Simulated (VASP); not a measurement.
# In3Cl (P6_3/mmc) in VASP: single point with PBE

Aim: the single point of In3Cl with PBE.

All numbers are computed with VASP 6.6.1; they aren't measurements. Logs are shortened: lines on timing, memory, paths and dates and some standing lists are left out, and cuts for length are marked.

## (1) The cell of the first run

The structure is hexagonal, space group P6_3/mmc (No. 194). The conventional cell has a = 6.581 Å, b = 6.581 Å, c = 6.119 Å, α = 90.00°, β = 90.00°, γ = 120.00°. Within 4.3 Å of In (site symmetry mm2) lie 8 In at 3.26 to 3.59 Å and 4 Cl at 3.29 to 3.61 Å. Cl (site symmetry -6m2) has 12 In at 3.29 to 3.61 Å within 4.3 Å.

## (2) Single point, PBE

Input file INCAR:

```
SYSTEM = In3Cl
ALGO     = Normal         ! electronic algorithm
EDIFF    = 1E-6           ! SCF threshold, eV
ENCUT    = 500            ! plane-wave cutoff, eV
GGA      = PE             ! functional
GGA_COMPAT= .FALSE.      
ISIF     = 2              ! what is computed and relaxed
ISMEAR   = 0              ! smearing method
LASPH    = .TRUE.         ! aspherical terms in the spheres
LCHARG   = .TRUE.         ! write CHGCAR
LELF     = .TRUE.         ! ELF
LREAL    = .FALSE.        ! projectors in reciprocal space
LVHAR    = .TRUE.       
LWAVE    = .FALSE.        ! write WAVECAR
NBANDS   = 56             ! bands
NELM     = 120            ! most SCF steps
PREC     = Accurate       ! precision mode
SIGMA    = 0.1            ! smearing width, eV
```

Input file KPOINTS:

```
k-points
0
G
  3 3 4
  0 0 0
```

Input file POSCAR:

```
In3Cl
1.0
    6.5809978050      0.0000000000      0.0000000000
   -3.2904989025      5.6993112814      0.0000000000
    0.0000000000      0.0000000000      6.1189380000
In Cl
6 2
Direct
    0.3301930000      0.1650965000      0.7500000000
    0.8349035000      0.1650965000      0.7500000000
    0.8349035000      0.6698070000      0.7500000000
    0.6698070000      0.8349035000      0.2500000000
    0.1650965000      0.8349035000      0.2500000000
    0.1650965000      0.3301930000      0.2500000000
    0.6666666700      0.3333333300      0.2500000000
    0.3333333300      0.6666666700      0.7500000000
```

Potentials or basis: VASP PAW PBE potentials, release 64 (In_d, Cl).

The run is started by

```sh
$ cat potpaw_PBE.64/In_d/POTCAR potpaw_PBE.64/Cl/POTCAR > POTCAR
$ mpirun -np 1 vasp_std > vasp.out
```

OUTCAR:

```text
SYSTEM = In3Cl
   EDIFF = 1E-6
   ENCUT = 500
   GGA = PE
   ISIF = 2
   ISMEAR = 0
   LASPH = .TRUE.
   LREAL = .FALSE.
   NELM = 120
   PREC = Accurate

 ion  position               nearest neighbor table
   1  0.330  0.165  0.750-   2 3.26   3 3.26   8 3.29   8 3.29   2 3.32   3 3.32   6 3.59   6 3.59
                             5 3.59   5 3.59
   2  0.835  0.165  0.750-   1 3.26   3 3.26   8 3.29   8 3.29   1 3.32   3 3.32   6 3.59   6 3.59
                             4 3.59   4 3.59
   3  0.835  0.670  0.750-   1 3.26   2 3.26   8 3.29   8 3.29   2 3.32   1 3.32   5 3.59   5 3.59
                             4 3.59   4 3.59
   4  0.670  0.835  0.250-   5 3.26   6 3.26   7 3.29   7 3.29   5 3.32   6 3.32   3 3.59   3 3.59
                             2 3.59   2 3.59
   5  0.165  0.835  0.250-   4 3.26   6 3.26   7 3.29   7 3.29   4 3.32   6 3.32   3 3.59   3 3.59
                             1 3.59   1 3.59
   6  0.165  0.330  0.250-   4 3.26   5 3.26   7 3.29   7 3.29   5 3.32   4 3.32   2 3.59   2 3.59
                             1 3.59   1 3.59
   7  0.667  0.333  0.250-   6 3.29   4 3.29   5 3.29   5 3.29   6 3.29   4 3.29
   8  0.333  0.667  0.750-   3 3.29   1 3.29   2 3.29   2 3.29   3 3.29   1 3.29

  LATTYP: Found a hexagonal cell.
 ALAT       =     6.5809978050
 C/A-ratio  =     0.9297887921

  Lattice vectors:

 A1 = (   6.5809978050,   0.0000000000,   0.0000000000)
 A2 = (  -3.2904989025,   5.6993112814,   0.0000000000)
 A3 = (   0.0000000000,   0.0000000000,   6.1189380000)

Analysis of symmetry for initial positions (statically):
=====================================================================
 Subroutine PRICEL returns:
 Original cell was already a primitive cell.

 Routine SETGRP: Setting up the symmetry group for a
 hexagonal supercell.

 Subroutine GETGRP returns: Found 24 space group operations
 (whereof 12 operations were pure point group operations)
 out of a pool of 24 trial point group operations.

The static configuration has the point symmetry D_3d.
 The point group associated with its full space group is D_6h.

Analysis of symmetry for dynamics (positions and initial velocities):
=====================================================================
 Subroutine PRICEL returns:
 Original cell was already a primitive cell.

 Routine SETGRP: Setting up the symmetry group for a
 hexagonal supercell.

 Subroutine GETGRP returns: Found 24 space group operations
 (whereof 12 operations were pure point group operations)
 out of a pool of 24 trial point group operations.

The dynamic configuration has the point symmetry D_3d.
 The point group associated with its full space group is D_6h.
[... 103 lines left out ...]
   POTIM  = 0.5000    time-step for ionic-motion
   TEBEG  =    0.0;   TEEND  =   0.0 temperature during run
   PSTRESS=    0.0 pullay stress
   NELECT =      92.0000    total number of electrons
   NUPDOWN=      -1.0000    fix difference up-down
   EMIN   =  10.00;   EMAX   =-10.00  energy-range for DOS
   EFERMI =   0.00;   METHOD = LEGACY
   ISMEAR =     0;   SIGMA  =   0.10  broadening in eV -4-tet -1-fermi 0-gaus
   EFERMI_NEDOS =   21; number of points for ismear=-14 and -15
   IALGO  =     38    algorithm
   IMIX   =      4    mixing-type and parameters
     AMIX     =   0.40;   BMIX     =  1.00
     AMIX_MAG =   1.60;   BMIX_MAG =  1.00
  volume/ion in A,a.u.               =      28.69       193.60
  Fermi-wavevector in a.u.,A,eV,Ry     =   1.207093  2.281075 19.824687  1.457073
  Thomas-Fermi vector in A             =   2.342741
   LORBIT       =      0    0 simple, 1 ext, 2 COOP (PROOUT), +10 PAW based schemes
   GGA     = PE    functional components
   LHFCALC =     F    Hartree Fock is set to
   AEXX    =    0.0000 exact exchange contribution
   IVDW    =     0    specifies the selected vdW correction
   LEPSILON=     F    determine dielectric tensor
   LRPA    =     F    only Hartree local field effects (RPA)
 non-spin polarized calculation
 Gauss-broadening in eV      SIGMA  =   0.10
  energy-cutoff  :      500.00
  volume of cell :      229.50
 maximum number of plane-waves:      5873
 NGX is ok and might be reduce to    48

 number of electron      92.0000001 magnetization

 Free energy of the ion-electron system (eV)
  ---------------------------------------------------
  ext. energy  EPLUGINS =         0.00000000
  ---------------------------------------------------
  free energy    TOTEN  =       -20.81496120 eV

  energy without entropy =      -20.78650601  energy(sigma->0) =      -20.80073361

 E-fermi :   5.7212     XC(G=0):  -9.3692

 val. band max:        5.6997540268   @ k =   0.3333   0.0000   0.2500
 cond. band min:       5.7959716561   @ k =   0.3333   0.0000   0.0000
 fundamental gap:      0.0962176293
 Fermi energy:         5.7211571519

 k-point     1 :       0.0000    0.0000    0.0000
  band No.  band energies     occupation
      1     -10.0409      2.00000
      2     -10.0331      2.00000
      3      -9.3106      2.00000
      4      -9.3043      2.00000
      5      -9.3043      2.00000
      6      -9.2686      2.00000
[... 520 lines left out ...]
     55       9.6651      0.00000
     56       9.6706      0.00000

------------------------ aborting loop because EDIFF is reached ----------------------------------------

  FORCE on cell =-STRESS in cart. coord.  units (eV):
  Direction    XX          YY          ZZ          XY          YZ          ZX
  --------------------------------------------------------------------------------------
  -------------------------------------------------------------------------------------
  Total       -0.5352483     -0.5352483      1.3132023      0.0000000     -0.0000000      0.0000000
  in kB       -3.7365920     -3.7365920      9.1675239      0.0000000     -0.0000000      0.0000000
  external PRESSURE =       0.5647799 kB  Pullay stress =       0.0000000 kB

 VOLUME and BASIS-vectors are now :
 -----------------------------------------------------------------------------
  energy-cutoff  :      500.00
  volume of cell :      229.50
      direct lattice vectors                 reciprocal lattice vectors
     6.580997805  0.000000000  0.000000000     0.151952641  0.087729898  0.000000000
    -3.290498902  5.699311281  0.000000000     0.000000000  0.175459797  0.000000000
     0.000000000  0.000000000  6.118938000     0.000000000  0.000000000  0.163427052

 POSITION                                       TOTAL-FORCE (eV/Angst)
 -----------------------------------------------------------------------------------
      1.62975      0.94094      4.58920         0.019597      0.011314      0.000000
      4.95125      0.94094      4.58920        -0.019597      0.011314      0.000000
      3.29050      3.81744      4.58920         0.000000     -0.022629      0.000000
      1.66075      4.75837      1.52973        -0.019597     -0.011314     -0.000000
     -1.66075      4.75837      1.52973         0.019597     -0.011314     -0.000000
     -0.00000      1.88187      1.52973         0.000000      0.022629      0.000000
      3.29050      1.89977      1.52973        -0.000000     -0.000000      0.000000
     -0.00000      3.79954      4.58920         0.000000      0.000000      0.000000
 -----------------------------------------------------------------------------------
    total drift:                               -0.000029      0.000017     -0.000000

  FREE ENERGIE OF THE ION-ELECTRON SYSTEM (eV)
  ---------------------------------------------------
  free  energy   TOTEN  =       -20.8149612002 eV

  energy  without entropy=      -20.7865060130  energy(sigma->0) =      -20.80073361
```

Wall time 2.5 min (1 thread of Intel Xeon (Emerald Rapids), shared host); peak memory 0.36 GiB.

What came out:

| Property | Result |
| --- | --- |
| Free energy | -20.8150 eV |
| Pressure | 0.1 GPa |
| Largest force | 0.023 eV/Å |
| Band gap on the k mesh | zero (bands 46 and 47 overlap by 1.56 eV) |

Forces on the atoms (eV/Å):
```
In   0.020  0.011  0.000
In  -0.020  0.011  0.000
In   0.000 -0.023  0.000
In  -0.020 -0.011  0.000
In   0.020 -0.011  0.000
In   0.000  0.023  0.000
Cl   0.000  0.000  0.000
Cl   0.000  0.000  0.000
```

Stress tensor (GPa, compression positive):
```
-0.37  0.00  0.00
 0.00 -0.37  0.00
 0.00  0.00  0.92
```

Caveat: the k points lie up to 0.37 Å⁻¹ apart, too coarse for converged energies and pressures of a metal; spin-orbit coupling is left out, which moves the levels of the heavy elements.

The gap in the log of VASP goes by the Fermi energy; the results here count the filled bands.